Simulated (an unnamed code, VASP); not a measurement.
## One calculation of BIr3Br, two programs

```
B Ir Br
1.0
     4.38127    0.00000    0.00000
     0.00000    4.38127    0.00000
     0.00000    0.00000    4.38127
B Ir Br
1 3 1
Direct
  0.50000 0.50000 0.50000
  0.00000 0.50000 0.50000
  0.50000 0.00000 0.50000
  0.50000 0.50000 0.00000
  0.00000 0.00000 0.00000
```

Alike in both runs: task relaxation of cell and atoms; functional PBEsol; k mesh 4 × 4 × 4; occupations gaussian, width 0.1175 eV; no spin polarisation; Hubbard terms Ir d U = 4.0 eV.

```csv
,VASP,unnamed code
version,VASP 6.6.1,unnamed code
potentials or method,"VASP PAW PBE potentials, release 64 (B, Ir, Br), cutoff 600 eV",PAW plane waves
valence electrons in the cell,37,61
```

The unnamed code gave:

- gap on the k mesh at the Fermi level, each at its own relaxed structure (eV): none
- relaxed volume (Å³/atom): 14.27
- relaxed cell length with the largest relative difference (Å): 4.148

Estimate VASP's values.

gap on the k mesh at the Fermi level, each at its own relaxed structure (eV): none; relaxed volume (Å³/atom): 13.79; relaxed cell length with the largest relative difference (Å): 4.101.

VASP's potentials were made for PBE, not for PBEsol. The programs project onto different local orbitals, so the same U acts differently, and such runs can settle in different states. A gap of «none» marks a metal or a gap that the smearing closes. VASP's potentials hold 37 valence electrons a cell and the unnamed code's 61, so a difference there can come from the potentials and not from the codes. The unnamed code's warnings: filled band counts differ across k points.

Neither program's run includes spin-orbit coupling. Noted on VASP's run: the volume moved by over 15 %.
